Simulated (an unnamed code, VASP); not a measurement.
# AlZn: VASP beside the unnamed code

```
Al Zn
1.0
     2.82959    0.00000    0.00000
     0.00000    2.82959    0.00000
     0.00000    0.00000    3.98137
Al Zn
1 1
Cartesian
  1.4148 1.4148 1.9907
  0.0000 0.0000 0.0000
```

Alike in both runs: functional PBE; k mesh 20 × 20 × 14; occupations gaussian, width 0.1 eV; no spin polarisation.

The unnamed code relaxed the structure, and its values are those at the end. VASP's run is a single point on that final structure, the one shown.

|  | VASP | unnamed code |
| --- | --- | --- |
| version | VASP 6.6.1 | unnamed code |
| potentials or method | VASP PAW PBE potentials, release 64 (Al, Zn) | scalar-relativistic, plane waves, PAW |
| plane-wave cutoff (eV) | 520 | 420 |
| valence electrons in the cell | 15 | 15 |

VASP gave:

| Item | Value |
| --- | --- |
| gap on the k mesh at the Fermi level (eV) | none |
| pressure (GPa) | 0.2 |

Question: Which values does the unnamed code return?

Answer: gap on the k mesh at the Fermi level (eV): none; pressure (GPa): 0.0.

A gap of «none» marks a metal or a gap that the smearing closes.

Run times:

|  | VASP | unnamed code |
| --- | --- | --- |
| wall time | not given | 91 s |
| run on | 1 core | 1 thread |
| processor | Intel Xeon 6975P-C (Granite Rapids) | Arm Neoverse V1 |
| launch command | `mpirun -np 1 vasp_std > vasp.out` | `dft run input.yaml --threads 1 --pin off --max-ram 2560MiB --backend cpu --events-out ev --progress --plain --runs-dir out` |

Each run was timed once on a shared host, so it is rough. The unnamed code's time covers its whole relaxation, of 8 steps. The unnamed code was a development build.
